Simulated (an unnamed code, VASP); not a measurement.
**Two plane-wave programs on SiSeF2**

```
Si Se F
1.0
     3.76466    0.00000    0.00000
    -1.88233    3.26029    0.00000
     0.00000    0.00000    6.35500
Si Se F
1 1 2
Direct
  0.00000 0.00000 0.00000
  0.00000 0.00000 0.50000
  0.00000 0.00000 0.79683
  0.00000 0.00000 0.20317
```

Alike in both runs: task relaxation of cell and atoms; functional PBE; k mesh 6 × 6 × 4; occupations gaussian, width 0.1 eV; no spin polarisation.

|  | VASP | unnamed code |
| --- | --- | --- |
| version | VASP 6.6.1 | unnamed code |
| potentials or method | VASP PAW PBE potentials, release 64 (Si, Se, F), cutoff 600 eV | scalar-relativistic, plane waves, PAW |
| valence electrons in the cell | 24 | 34 |

|  | VASP | unnamed code | unnamed code less VASP |
| --- | --- | --- | --- |
| gap on the k mesh at the Fermi level, each at its own relaxed structure (eV) | none | none | - |
| relaxed volume (Å³/atom) | 14.75 | 17.21 | +2.463 |
| relaxed length of the cell vector where the two differ most in proportion (Å) | 8.878 | 10.247 | +1.3691 |

A gap of «none» marks a metal or a gap that the smearing closes. One of these differences is far larger than is usual between the two programs; its cause wasn't traced. VASP's potentials hold 24 valence electrons a cell and the unnamed code's 34, so a difference there can come from the potentials and not from the codes.

Noted on VASP's run: the volume moved by over 15 %.

Cost of the runs:

- unnamed code: 82 s of wall time on 1 thread of an Intel Xeon at 2.7 GHz, started by `dft run input.yaml --threads 1 --pin off --max-ram 2560MiB --backend cpu --events-out ev --progress --plain --runs-dir out`.

Each time is that of a single run on a host shared with other jobs, which can slow it. The unnamed code's time covers its whole relaxation, of 29 steps. The unnamed code was a development build.
